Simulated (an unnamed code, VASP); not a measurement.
# One calculation of EuO, two programs

POSCAR

```
EuO
1.0
    0.0000000000      2.5570433155      2.5570433155
    2.5570433155      0.0000000000      2.5570433155
    2.5570433155      2.5570433155      0.0000000000
Eu O
1 1
Direct
    0.0000000000      0.0000000000      0.0000000000
    0.5000000000      0.5000000000      0.5000000000
```

INCAR.step1

```
  PREC = Accurate
  ENCUT = 800
  ISMEAR = 0
  SIGMA = 0.05
  LREAL = False
  LASPH = True
  NELM = 200
  ISPIN = 2
  MAGMOM = 7.34 0
  LMAXMIX = 6
  NBANDS = 22
  GGA = PE
  ALGO = Normal
  EDIFF = 1E-5
  LWAVE = True
  LCHARG = False
  GGA_COMPAT = False
```

Contents of INCAR.step2:

```
  PREC = Accurate
  ENCUT = 800
  EDIFF = 1E-6
  ISMEAR = 0
  SIGMA = 0.05
  LREAL = False
  LASPH = True
  NELM = 200
  ALGO = Normal
  ISIF = 2
  LWAVE = False
  LCHARG = True
  ISPIN = 2
  MAGMOM = 7.34 0
  LORBIT = 11
  LMAXMIX = 6
  METAGGA = R2SCAN
  LMIXTAU = True
  LELF = True
  LVHAR = True
  NBANDS = 22
  ISTART = 1
  GGA_COMPAT = False
```

File KPOINTS:

```
Automatic mesh
0
Gamma
  12 12 12
```

Input for the unnamed code:

```yaml
crystal:
  lattice:
    - [0.0, 2.5570433155, 2.5570433155]
    - [2.5570433155, 0.0, 2.5570433155]
    - [2.5570433155, 2.5570433155, 0.0]
  atoms:
    - { symbol: Eu, position: [0.0, 0.0, 0.0], spin: 7.34 }
    - { symbol: O, position: [0.5, 0.5, 0.5] }
basis:
  ecutwfc: 500
  ecutrho_ratio: 4
kpoints:
  mp_grid: { grid: [12, 12, 12] }
hamiltonian:
  xc: r2scan
scf:
  occupations: { method: gaussian, width: 0.05 }
output:
  forces: true
  stress: true
  eigenvalues: true
  populations: true
magnetization:
  spin_polarized: true
```

Alike in both runs: task single point; functional r2SCAN; k mesh 12 × 12 × 12; occupations gaussian, width 0.05 eV; collinear spin.

|  | VASP | unnamed code |
| --- | --- | --- |
| version | VASP 6.6.1 | unnamed code |
| potentials or method | VASP PAW PBE potentials, release 64 (Eu, O) | scalar-relativistic, plane waves, PAW |
| plane-wave cutoff (eV) | 800 | 500 |
| valence electrons in the cell | 23 | 23 |

```csv
,VASP,unnamed code,unnamed code less VASP
gap on the k mesh at the Fermi level (eV),none,none,-
pressure (GPa),-4.0,-3.7,+0.24
net moment per atom (μB),3.50,3.50,+0.002
size of the moment on the site where the two differ most (μB),6.54,6.68,+0.142
```

VASP's potentials were made for PBE, not for r2SCAN. Site moments also hang on the region over which each program counts them. A gap of «none» marks a metal or a gap that the smearing closes. The unnamed code's warnings: given moment on shells, stability check not made.

Neither program's run includes spin-orbit coupling.

Time and hardware:

|  | unnamed code | VASP |
| --- | --- | --- |
| wall time | 8.5 s | not given |
| run on | 4 threads | 1 core |
| processor | Arm Neoverse V1 | Intel Xeon 6975P-C (Granite Rapids) |
| launch command | `dft run input.yaml --threads 4 --pin off --max-ram 10240MiB --backend cpu --events-out ev --progress --plain --runs-dir out` | `mpirun -np 1 vasp_std > vasp.out` |

Each time is that of a single run on a host shared with other jobs, which can slow it. A time includes anything else that the run computed. The unnamed code was a development build.
